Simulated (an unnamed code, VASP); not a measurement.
**Rh in VASP and in the unnamed code**

File INCAR:

```
  PREC = Accurate
  ENCUT = 520
  EDIFF = 1E-7
  ISMEAR = 0
  SIGMA = 0.15
  LREAL = False
  LASPH = True
  NELM = 60
  ALGO = Fast
  ISIF = 2
  LWAVE = False
  LCHARG = False
  GGA = PS
  NBANDS = 22
```

Contents of KPOINTS:

```
regular mesh
0
Gamma
  18 18 12
```

File POSCAR:

```
Rh
1.0
    2.6490496710      0.0000000000      0.0000000000
   -1.3245248355      2.2941443109      0.0000000000
    0.0000000000      0.0000000000      4.4949163350
Rh
2
Direct
    0.6666666667      0.3333333333      0.7500000000
    0.3333333333      0.6666666667      0.2500000000
```

Input for the unnamed code:

```yaml
crystal:
  lattice:
    - [2.649049671, 0.0, 0.0]
    - [-1.3245248355, 2.2941443109, 0.0]
    - [0.0, 0.0, 4.494916335]
  atoms:
    - { symbol: Rh, position: [0.6666666667, 0.3333333333, 0.75] }
    - { symbol: Rh, position: [0.3333333333, 0.6666666667, 0.25] }
basis:
  ecutwfc: 420
kpoints:
  mp_grid: { grid: [18, 18, 12] }
hamiltonian:
  xc: pbesol
scf:
  occupations: { method: gaussian, width: 0.15 }
output:
  forces: true
  stress: true
  eigenvalues: true
```

Change from the starting cell: strain -0.030 along x and y, +0.015 along z, atoms carried along.

Alike in both runs: task single point; functional PBEsol; k mesh 18 × 18 × 12; occupations gaussian, width 0.15 eV; no spin polarisation.

|  | VASP | unnamed code |
| --- | --- | --- |
| version | VASP 6.6.1 | unnamed code |
| potentials or method | VASP PAW PBE potentials, release 64 (Rh_pv) | scalar-relativistic, plane waves, PAW |
| plane-wave cutoff (eV) | 520 | 420 |
| valence electrons in the cell | 30 | 34 |

```tsv
	VASP	unnamed code	unnamed code less VASP
gap on the k mesh at the Fermi level (eV)	none	none	-
pressure (GPa)	-1.7	-1.6	+0.05
traceless stress, the component that is largest in VASP (GPa)	-9.40	-9.39	+0.009
```

VASP's potentials were made for PBE, not for PBEsol. A gap of «none» marks a metal or a gap that the smearing closes. The functional is the same, so the differences come from potentials, cutoffs and numerics. VASP's potentials hold 30 valence electrons a cell and the unnamed code's 34, so a difference there can come from the potentials and not from the codes.

Time and hardware:

- unnamed code: 5.6 s of wall time on 1 thread of an AMD EPYC 7R43 (Zen 3), started by `dft run input.yaml --threads 1 --pin off --max-ram 2560MiB --backend cpu --events-out ev --progress --plain --runs-dir out`.

Each time is that of a single run on a host shared with other jobs, which can slow it. A run may also have computed things that aren't shown. The unnamed code was a development build.
